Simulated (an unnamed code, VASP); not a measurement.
# CuO2 in VASP and in the unnamed code

Contents of POSCAR:

```
CuO2
1.0
    0.0000000000      2.5050750814      2.5050750814
    2.5050750814      0.0000000000      2.5050750814
    2.5050750814      2.5050750814      0.0000000000
Cu O
1 2
Direct
    0.0000000000      0.0000000000      0.0000000000
    0.2500000000      0.2500000000      0.2500000000
    0.7500000000      0.7500000000      0.7500000000
```

Contents of INCAR.step1:

```
SYSTEM = CuO2
  PREC = Accurate
  ENCUT = 660
  ISMEAR = 0
  SIGMA = 0.1
  LREAL = .False.
  LASPH = .True.
  NELM = 200
  LMAXMIX = 4
  LDAU = .True.
  LDAUTYPE = 2
  LDAUL = 2 -1
  LDAUU = 4 0
  LDAUJ = 0 0
  NBANDS = 18
  GGA = PE
  ALGO = Normal
  EDIFF = 1E-5
  LWAVE = .True.
  LCHARG = .False.
  GGA_COMPAT = .False.
```

File INCAR.step2:

```
SYSTEM = CuO2
  PREC = Accurate
  ENCUT = 660
  EDIFF = 1E-6
  ISMEAR = 0
  SIGMA = 0.1
  LREAL = .False.
  LASPH = .True.
  NELM = 200
  ALGO = Normal
  ISIF = 2
  LWAVE = .False.
  LCHARG = .True.
  LMAXMIX = 4
  LDAU = .True.
  LDAUTYPE = 2
  LDAUL = 2 -1
  LDAUU = 4 0
  LDAUJ = 0 0
  LDAUPRINT = 1
  METAGGA = R2SCAN
  LMIXTAU = .True.
  LELF = .True.
  LVHAR = .True.
  NBANDS = 18
  ISTART = 1
  GGA_COMPAT = .False.
```

The input KPOINTS:

```
Automatic mesh
0
Gamma
  14 14 14
  0 0 0
```

Input for the unnamed code:

```yaml
crystal:
  lattice:
    - [0.0, 2.5050750814, 2.5050750814]
    - [2.5050750814, 0.0, 2.5050750814]
    - [2.5050750814, 2.5050750814, 0.0]
  atoms:
    - { symbol: Cu, position: [0.0, 0.0, 0.0] }
    - { symbol: O, position: [0.25, 0.25, 0.25] }
    - { symbol: O, position: [0.75, 0.75, 0.75] }
basis:
  ecutwfc: 500
kpoints:
  mp_grid: { grid: [14, 14, 14] }
hamiltonian:
  xc: r2scan
  hubbard: { sites: [{ species: Cu, l: d, u_eff: 4.0 }] }
scf:
  occupations: { method: gaussian, width: 0.1 }
output:
  forces: true
  stress: true
  eigenvalues: true
```

Alike in both runs: task single point; functional r2SCAN; k mesh 14 × 14 × 14; occupations gaussian, width 0.1 eV; no spin polarisation; Hubbard terms Cu d U = 4.0 eV.

|  | VASP | unnamed code |
| --- | --- | --- |
| version | VASP 6.6.1 | unnamed code |
| potentials or method | VASP PAW PBE potentials, release 64 (Cu, O) | scalar-relativistic, plane waves, PAW |
| plane-wave cutoff (eV) | 660 | 500 |
| valence electrons in the cell | 23 | 31 |

The unnamed code gave:

* gap on the k mesh at the Fermi level (eV): none
* pressure (GPa): -17.6

Question: Which values does VASP return?

Answer: gap on the k mesh at the Fermi level (eV): none; pressure (GPa): -20.4.

VASP's potentials were made for PBE, not for r2SCAN. The programs project onto different local orbitals, so the same U acts differently, and such runs can settle in different states. A gap of «none» marks a metal or a gap that the smearing closes. VASP's potentials hold 23 valence electrons a cell and the unnamed code's 31, so a difference there can come from the potentials and not from the codes. The unnamed code's warnings: filled band counts differ across k points.

Cost of the runs:

- unnamed code: 9.2 s of wall time on 1 thread of an Intel Xeon Platinum 8559C (Emerald Rapids), started by `dft run input.yaml --threads 1 --pin off --max-ram 2560MiB --backend cpu --events-out ev --progress --plain --runs-dir out`.

Each time is that of a single run on a shared host, so it is rough. A run may also have computed things that aren't shown. The unnamed code was a development build. These times show the scale of the cost.
